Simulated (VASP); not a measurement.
# CoO (F-43m) in VASP: further runs, part 2 of 2

VASP 6.6.1. Earlier steps stand in the parts before.

### Step 4. Relaxation of cell and atoms, r2SCAN

This run uses another cell than the first one, of 11.72 Å³/atom.

File POSCAR:

```
CoO
1.0
    0.0000000000      2.2712396106      2.2712396106
    2.2712396106      0.0000000000      2.2712396106
    2.2712396106      2.2712396106      0.0000000000
Co O
1 1
Direct
    0.0000000000      0.0000000000      0.0000000000
    0.2500000000      0.2500000000      0.2500000000
```

File INCAR.step1:

```
PREC = Accurate
ENCUT = 600
ISMEAR = 0
SIGMA = 0.02
LREAL = False
LASPH = True
NELM = 100
GGA = PE
ALGO = Normal
EDIFF = 1E-4
LWAVE = True
LCHARG = False
```

File INCAR.step2:

```
PREC = Accurate
ENCUT = 600
EDIFF = 1E-6
ISMEAR = 0
SIGMA = 0.02
LREAL = False
LASPH = True
NELM = 100
ALGO = Normal
ISIF = 3
LWAVE = False
LCHARG = False
METAGGA = R2SCAN
LMIXTAU = True
IBRION = 2
NSW = 80
EDIFFG = -0.01
ISTART = 1
```

File KPOINTS:

```
Automatic mesh
0
Gamma
  14 14 14
```

Potentials or basis: VASP PAW PBE potentials, release 64 (Co, O).

Started as:

```bash
$ cat potpaw_PBE.64/Co/POTCAR potpaw_PBE.64/O/POTCAR > POTCAR
$ cp INCAR.step1 INCAR
$ mpirun -np 1 vasp_std > vasp.out
$ cp INCAR.step2 INCAR
$ mpirun -np 1 vasp_std > vasp.out
```

OUTCAR:

```text
PREC = Accurate
   ENCUT = 600
   EDIFF = 1E-6
   ISMEAR = 0
   LREAL = False
   LASPH = True
   NELM = 100
   ISIF = 3
   METAGGA = R2SCAN
   IBRION = 2
   NSW = 80
   EDIFFG = -0.01
   ISTART = 1

 ion  position               nearest neighbor table
   1  0.000  0.000  0.000-   2 1.97   2 1.97   2 1.97   2 1.97
   2  0.250  0.250  0.250-   1 1.97   1 1.97   1 1.97   1 1.97

  LATTYP: Found a face centered cubic cell.
 ALAT       =     4.5424792212

  Lattice vectors:

 A1 = (   0.0000000000,   2.2712396106,   2.2712396106)
 A2 = (   2.2712396106,   0.0000000000,   2.2712396106)
 A3 = (   2.2712396106,   2.2712396106,   0.0000000000)

Analysis of symmetry for initial positions (statically):
=====================================================================
 Subroutine PRICEL returns:
 Original cell was already a primitive cell.

 Routine SETGRP: Setting up the symmetry group for a
 face centered cubic supercell.

 Subroutine GETGRP returns: Found 24 space group operations
 (whereof 24 operations were pure point group operations)
 out of a pool of 48 trial point group operations.

The static configuration has the point symmetry T_d .

Analysis of symmetry for dynamics (positions and initial velocities):
=====================================================================
 Subroutine PRICEL returns:
 Original cell was already a primitive cell.

 Routine SETGRP: Setting up the symmetry group for a
 face centered cubic supercell.

 Subroutine GETGRP returns: Found 24 space group operations
 (whereof 24 operations were pure point group operations)
 out of a pool of 48 trial point group operations.

The dynamic configuration has the point symmetry T_d .

 Subroutine INISYM returns: Found 24 space group operations
 (whereof 24 operations are pure point group operations),
 and found     1 'primitive' translations

[... 127 lines left out ...]
 Gauss-broadening in eV      SIGMA  =   0.02
  energy-cutoff  :      600.00
  volume of cell :       23.43
 maximum number of plane-waves:       801
 NGX is ok and might be reduce to    28
   NGX = 13   NGY = 13   NGZ = 13

--------------------------------------- Ionic step        1  -------------------------------------------

 number of electron      15.0000001 magnetization

 Free energy of the ion-electron system (eV)
  ---------------------------------------------------
  ext. energy  EPLUGINS =         0.00000000
  ---------------------------------------------------
  free energy    TOTEN  =       -20.00406946 eV

  energy without entropy =      -20.00323106  energy(sigma->0) =      -20.00365026

------------------------ aborting loop because EDIFF is reached ----------------------------------------

  FORCE on cell =-STRESS in cart. coord.  units (eV):
  Direction    XX          YY          ZZ          XY          YZ          ZX
  --------------------------------------------------------------------------------------
  -------------------------------------------------------------------------------------
  Total       -3.2915598     -3.2915598     -3.2915598      0.0000000     -0.0000000     -0.0000000
  in kB     -225.0574939   -225.0574939   -225.0574939      0.0000000     -0.0000000     -0.0000000
  external PRESSURE =    -225.0574939 kB  Pullay stress =       0.0000000 kB
[... 167 lines left out ...]
--------------------------------------- Ionic step        6  -------------------------------------------

 number of electron      15.0000003 magnetization

 Free energy of the ion-electron system (eV)
  ---------------------------------------------------
  ext. energy  EPLUGINS =         0.00000000
  ---------------------------------------------------
  free energy    TOTEN  =       -20.26863892 eV

  energy without entropy =      -20.26805763  energy(sigma->0) =      -20.26834827

 E-fermi :   7.7064     XC(G=0): -12.6942

 val. band max:        7.6870121358   @ k =   0.5000   0.2857   0.0000
 cond. band min:       7.7073095497   @ k =  -0.4286   0.3571   0.0714
 fundamental gap:      0.0202974139
 Fermi energy:         7.7063739742

 k-point     1 :       0.0000    0.0000    0.0000
  band No.  band energies     occupation
      1     -14.9557      2.00000
      2       0.5399      2.00000
      3       0.5399      2.00000
      4       0.5399      2.00000
      5       5.8883      2.00000
      6       5.8883      2.00000
      7       8.2770      0.00000
      8       9.2165      0.00000
      9       9.2165      0.00000
     10       9.2165      0.00000
     11      23.5427      0.00000
[... 309 lines left out ...]
 k-point    24 :       0.2857    0.1429    0.0000
  band No.  band energies     occupation
      1     -14.5173      2.00000
      2      -0.3579      2.00000
      3       0.7349      2.00000
      4       0.7837      2.00000
      5       5.5941      2.00000
      6       6.0465      2.00000
      7       7.8455      0.00000
      8       8.4752      0.00000
      9       8.6576      0.00000
     10      11.2744      0.00000
     11      19.8508      0.00000

 [... further k-points ...]
[... 5 lines left out ...]
  --------------------------------------------------------------------------------------
  -------------------------------------------------------------------------------------
  Total       -0.0010082     -0.0010082     -0.0010082      0.0000000      0.0000000      0.0000000
  in kB       -0.0800648     -0.0800648     -0.0800648      0.0000000      0.0000000      0.0000000
  external PRESSURE =      -0.0800648 kB  Pullay stress =       0.0000000 kB
[... 17 lines left out ...]
  FREE ENERGIE OF THE ION-ELECTRON SYSTEM (eV)
  ---------------------------------------------------
  free  energy   TOTEN  =       -20.2686389205 eV

  energy  without entropy=      -20.2680576287  energy(sigma->0) =      -20.26834827

 reached required accuracy - stopping structural energy minimisation
```

OUTCAR.step1:

```text
PREC = Accurate
   ENCUT = 600
   ISMEAR = 0
   LREAL = False
   LASPH = True
[... 558 lines left out ...]
      0.00000      0.00000      0.00000         0.000000     -0.000000      0.000000
      1.13562      1.13562      1.13562        -0.000000      0.000000     -0.000000
 -----------------------------------------------------------------------------------
    total drift:                               -0.000000     -0.000000     -0.000000

  FREE ENERGIE OF THE ION-ELECTRON SYSTEM (eV)
  ---------------------------------------------------
  free  energy   TOTEN  =       -12.9371136289 eV

  energy  without entropy=      -12.9364506825  energy(sigma->0) =      -12.93678216
```

OSZICAR.step1:

```text
N       E                     dE             d eps       ncg     rms          rms(c)
DAV:   1     0.982715775708E+02    0.98272E+02   -0.78412E+03  2304   0.165E+03
DAV:   2    -0.676276208520E+01   -0.10503E+03   -0.96042E+02  2377   0.308E+02
DAV:   3    -0.154088473896E+02   -0.86461E+01   -0.82571E+01  2573   0.102E+02
DAV:   4    -0.155749719219E+02   -0.16612E+00   -0.16539E+00  2626   0.152E+01
DAV:   5    -0.155790779617E+02   -0.41060E-02   -0.41055E-02  2676   0.246E+00    0.143E+01
DAV:   6    -0.169486280527E+02   -0.13696E+01   -0.46805E+01  2577   0.112E+02    0.212E+01
DAV:   7    -0.129578328944E+02    0.39908E+01   -0.25039E+01  2753   0.110E+02    0.462E+00
DAV:   8    -0.129409015848E+02    0.16931E-01   -0.10908E+00  3029   0.129E+01    0.164E+00
DAV:   9    -0.129399899714E+02    0.91161E-03   -0.83817E-02  3529   0.320E+00    0.492E-01
DAV:  10    -0.129373838959E+02    0.26061E-02   -0.50919E-03  3417   0.980E-01    0.249E-01
DAV:  11    -0.129371464696E+02    0.23743E-03   -0.55929E-03  3544   0.944E-01    0.106E-01
DAV:  12    -0.129371136289E+02    0.32841E-04   -0.13707E-04  1568   0.164E-01
   1 F= -.12937114E+02 E0= -.12936782E+02  d E =-.662946E-03
```

Run time: 16 min. Hardware: 1 thread of Intel Xeon 8259CL, shared host; peak memory 0.2 GiB.

Results:

```
Free energy                           : -20.2686 eV
Relaxed volume                        : 10.09 Å³/atom
Relaxed cell                          : a = 3.056 Å, b = 3.056 Å, c = 3.056 Å, α = 60.00°, β = 60.00°, γ = 60.00°
Space group after relaxing (to 0.1 Å) : F-43m (No. 216)
Energy gained by relaxing             : 132.3 meV/atom
Ionic steps                           : 6
Pressure after relaxing               : 0.0 GPa
Band gap on the k mesh                : zero (an odd number of electrons rules out a gap without spin polarisation)
```

Step by step:
```csv
step,energy change (eV),largest force (eV/Å),pressure (GPa),volume (Å³)
1,0.0000,0.0000,-22.51,23.43
2,-0.1216,0.0000,26.57,18.28
3,-0.2645,0.0000,-0.25,20.21
4,-0.2645,0.0000,0.37,20.15
5,-0.2645,0.0000,-0.40,20.21
6,-0.2646,0.0000,-0.01,20.17
```

Final structure:
```cif
data_structure
_symmetry_space_group_name_H-M 'P 1'
_symmetry_Int_Tables_number 1
_cell_length_a 3.0557
_cell_length_b 3.0557
_cell_length_c 3.0557
_cell_angle_alpha 60.000
_cell_angle_beta 60.000
_cell_angle_gamma 60.000
_cell_volume 20.17
loop_
_atom_site_label
_atom_site_type_symbol
_atom_site_fract_x
_atom_site_fract_y
_atom_site_fract_z
_atom_site_occupancy
Co1 Co 0.00000 0.00000 0.00000 1
O1 O 0.25000 0.25000 0.25000 1
```

Caveat: the PAW data sets were made with another functional, which shifts forces and pressure a little; an odd number of electrons without spin polarisation forces a metal; a magnetic or distorted state may lie lower; the run has no spin polarisation; semilocal functionals often make such compounds metallic where correlation or magnetic order opens a gap, which also shifts bond lengths.

### Step 5. Summary

```csv
task,cell,cutoff (eV),gap on the mesh (eV),pressure (GPa)
single point,"a = 3.054 Å, angles 60.0°, 2 atoms",520,none,0.6
single point,"a = 3.212 Å, angles 60.0°, 2 atoms",520,none,-22.3
relaxation of cell and atoms,"relaxed from a = 3.212 Å, angles 60.0°, 2 atoms",600,none,0.0
```

Alike in all rows: level r2SCAN; potentials or basis VASP PAW PBE potentials, release 64 (Co, O); no spin polarisation; k mesh 14 × 14 × 14; smearing gaussian 0.02 eV.

Caveats: the PAW data sets were made with another functional, which shifts forces and pressure a little; an odd number of electrons without spin polarisation forces a metal; a magnetic or distorted state may lie lower; the run has no spin polarisation; semilocal functionals often make such compounds metallic where correlation or magnetic order opens a gap, which also shifts bond lengths; the cell stands under tension (at least some runs).

Absolute energies hang on the potentials; compare differences alone.
